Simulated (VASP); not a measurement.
The system is B2Pd3Pt.

```xyz
6
Lattice="2.9000 0.0000 0.0000 -1.4500 2.5115 0.0000 0.0000 0.0000 10.0000" Properties=species:S:1:pos:R:3 pbc="T T T"
B     1.4500    0.8372    0.0000
B     0.0000    0.0000    0.0000
Pd    0.0000    1.6743    1.6500
Pd    0.0000    1.6743    8.3500
Pd    1.4500    0.8372    3.8800
Pt    0.0000    0.0000    6.1200
```

* Program: VASP 6.6.1
* Task: relaxation of cell and atoms
* Functional: PBE
* Potentials or basis: VASP PAW PBE potentials, release 64 (B, Pd, Pt)
* Cutoff: 500 eV
* k mesh: 6 × 6 × 2
* Occupations: gaussian, width 0.2 eV
* Spin: no spin polarisation

At the start: pressure 9.0 GPa; volume 12.14 Å³/atom.

Task: Where does the relaxation end?

Result: Over 13 steps the energy falls by 22.7 meV/atom and the volume is 12.62 Å³/atom (+3.9 %); space group P3m1 (No. 156, to 0.1 Å) before and after.

Step by step:
| step | energy change (eV) | largest force (eV/Å) | pressure (GPa) | volume (Å³) |
| --- | --- | --- | --- | --- |
| 1 | 0.0000 | 0.6762 | 9.00 | 72.83 |
| 2 | 0.0175 | 0.1641 | -9.09 | 80.26 |
| 3 | -0.1025 | 0.3111 | -0.66 | 76.25 |
| 4 | -0.1025 | 0.3165 | -0.48 | 76.18 |
| 5 | -0.1146 | 0.1886 | -0.22 | 75.99 |
| 6 | -0.1235 | 0.1426 | 0.40 | 75.61 |
| 7 | -0.1276 | 0.1093 | -0.49 | 75.94 |
| 8 | -0.1281 | 0.0936 | -0.97 | 76.12 |
| 9 | -0.1309 | 0.0937 | -0.51 | 75.92 |
| 10 | -0.1330 | 0.1554 | 0.26 | 75.57 |
| 11 | -0.1330 | 0.1650 | 0.39 | 75.52 |
| 12 | -0.1348 | 0.1186 | 0.17 | 75.59 |
| 13 | -0.1360 | 0.0366 | -0.21 | 75.70 |

Final structure:
```yaml
crystal:
  lattice:
    - [2.93143, 0.00000, 0.00000]
    - [-1.46572, 2.53869, 0.00000]
    - [0.00000, 0.00000, 10.17199]
  atoms:
    - { symbol: B, position: [0.66667, 0.33333, 0.99112] }
    - { symbol: B, position: [0.00000, 0.00000, 0.00983] }
    - { symbol: Pd, position: [0.33333, 0.66667, 0.17160] }
    - { symbol: Pd, position: [0.33333, 0.66667, 0.82876] }
    - { symbol: Pd, position: [0.66667, 0.33333, 0.38949] }
    - { symbol: Pt, position: [0.00000, 0.00000, 0.60920] }
```

Caveat: the k points lie up to 0.41 Å⁻¹ apart in the final cell, too coarse for converged energies and pressures of a metal; the relaxation stopped at a loose force limit of 0.08 eV/Å, so its end isn't a converged minimum.

The PBE cell relaxation behind this (6 atoms in its input) took 8.3 min (wall time) on one MPI rank of Intel Xeon 8481C. The command was `mpirun -np 1 vasp_std > vasp.out`. The host was shared, so the time is rough.
